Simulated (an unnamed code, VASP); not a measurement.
## V in VASP and in the unnamed code

```
V
1.0
    -1.49255    1.49255    1.49255
     1.49255   -1.49255    1.49255
     1.49255    1.49255   -1.49255
V
1
Direct
  0.00000 0.00000 0.00000
```

Change from the starting cell: volume scaled by 0.96, crystal datasets.

Alike in both runs: task electric field gradients; functional PBEsol; k mesh 19 × 19 × 19; occupations fermi-dirac, width 0.03 eV; collinear spin.

|  | VASP | unnamed code |
| --- | --- | --- |
| version | VASP 6.6.1 | unnamed code |
| potentials or method | VASP PAW PBE potentials, release 64 (V_sv), cutoff 520 eV | all-electron PAW with datasets made for the crystal, scalar-relativistic |

```csv
,VASP,unnamed code,unnamed code less VASP
pressure (GPa),-5.0,-5.2,-0.24
net moment per atom (μB),0.00,0.00,0.000
```

VASP's potentials were made for PBE, not for PBEsol. The unnamed code ran all-electron here, and VASP with PAW potentials. The unnamed code's warnings: seeded moment not kept.

Cost of the runs:

|  | VASP | unnamed code |
| --- | --- | --- |
| wall time | not given | 38 s |
| run on | 1 core | 1 thread |
| processor | Intel Xeon 6975P-C (Granite Rapids) | Arm Neoverse V1 |
| launch command | `mpirun -np 1 vasp_std > vasp.out` | `dft run input.yaml --threads 1 --pin off --max-ram 3072MiB --backend cpu --events-out ev --progress --plain --runs-dir out` |

Each time is that of a single run on a host shared with other jobs, which can slow it. A time includes anything else that the run computed. The unnamed code was a development build. These times show the scale of the cost.
